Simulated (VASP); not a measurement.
Wanted: the native input for a VASP 6.6.1 run.

```
Task                   : single point
Functional             : PBE
Potentials or basis    : VASP PAW PBE potentials, release 64 (W_sv, C)
Cutoff                 : 520 eV
k mesh                 : 18 × 18 × 16
Occupations            : gaussian, width 0.15 eV
Spin                   : no spin polarisation
Dipole correction      : no
Further INCAR settings : ALGO = Normal; EDIFF = 1e-06; NBANDS = 16
```

The structure of WC lies in POSCAR:

```
WC
1.0
    2.9005014360      0.0000000000      0.0108768804
   -1.4502507180      2.5119079273     -0.0054384402
    0.0106087500      0.0000000000      2.8290000000
W C
1 1
Direct
    0.0000000000      0.0000000000      0.0000000000
    0.6666666667      0.3333333333      0.5000000000
```

This cell differs from its parent crystal: strain +0.0075 x Voigt [0, 0, 0, 0, 1, 0].

One way to write it, as run:

INCAR

```
PREC     = Accurate       # precision mode
ENCUT    = 520            # plane-wave cutoff, eV
EDIFF    = 1E-6           # SCF threshold, eV
ISMEAR   = 0              # smearing method
SIGMA    = 0.15           # smearing width, eV
LREAL    = F              # projectors in reciprocal space
LASPH    = T              # aspherical terms in the spheres
NELM     = 100            # most SCF steps
ALGO     = Normal         # electronic algorithm
ISIF     = 2              # what is computed and relaxed
LWAVE    = F              # write WAVECAR
LCHARG   = T              # write CHGCAR
GGA      = PE             # functional
LELF     = T              # ELF
LVHAR    = T            
NBANDS   = 16             # bands
```

KPOINTS

```
Automatic mesh
0
Gamma
  18 18 16
```

Potentials or basis: VASP PAW PBE potentials, release 64 (W_sv, C).

Run with:

```sh
$ cat potpaw_PBE.64/W_sv/POTCAR potpaw_PBE.64/C/POTCAR > POTCAR
$ mpirun -np 1 vasp_std > vasp.out
```

It gave:

| Property | Result |
| --- | --- |
| Pressure | 9.6 GPa |
| Band gap on the k mesh | zero (bands 9 and 10 overlap by 1.23 eV) |

Caveat: the cell differs from its parent crystal (strain +0.0075 x Voigt [0, 0, 0, 0, 1, 0]); the cell stands under pressure; spin-orbit coupling is left out, which moves the levels of the heavy elements.

Run time: 9.1 min on 1 thread of Intel Xeon 8259CL, with other jobs on the host, peak memory 0.53 GiB.
